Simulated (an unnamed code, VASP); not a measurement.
## Two plane-wave programs on Zr3S2

```
Zr S
1.0
     2.90254    1.67578    3.48777
    -2.90254    1.67578    3.48777
     0.00000   -3.35156    3.48777
Zr S
3 2
Cartesian
  0.9832 1.7029 5.2317
  0.9832 -1.7029 5.2317
  -1.9663 0.0000 5.2317
  0.0000 0.0000 6.9583
  0.0000 0.0000 3.5050
```

Alike in both runs: functional r2SCAN; k mesh 6 × 6 × 6; occupations fermi-dirac, width 0.05 eV; no spin polarisation; Hubbard terms Zr d U = 1.0 eV.

```csv
,VASP,unnamed code
version,VASP 6.6.1,unnamed code
potentials or method,"VASP PAW PBE potentials, release 64 (Zr_sv, S)",unnamed-code PAW
plane-wave cutoff (eV),520,500
valence electrons in the cell,48,48
task,single point,projected density of states
```

|  | VASP | unnamed code | unnamed code less VASP |
| --- | --- | --- | --- |
| gap on the k mesh at the Fermi level (eV) | none | none | - |
| pressure (GPa) | 0.9 | 0.3 | -0.63 |
| traceless stress, the component that is largest in VASP (GPa) | 0.75 | 0.75 | 0.000 |
| rms of the force components (eV/Å) | 0.039 | 0.042 | +0.0029 |

VASP's potentials were made for PBE, not for r2SCAN. The programs project onto different local orbitals, so the same U acts differently, and such runs can settle in different states. Atom by atom the forces differ by 0.003 eV/Å (rms over components). A gap of «none» marks a metal or a gap that the smearing closes.

Cost of the runs:

- unnamed code: 37 s of wall time on 2 threads of an Arm Neoverse V2, started by `dft run input.yaml --threads 2 --pin off --max-ram 5632MiB --backend cpu --events-out ev --progress --plain --runs-dir out`.

Each time is that of a single run on a host shared with other jobs, which can slow it. A run may also have computed things that aren't shown. The unnamed code was a development build. These times show the scale of the cost.
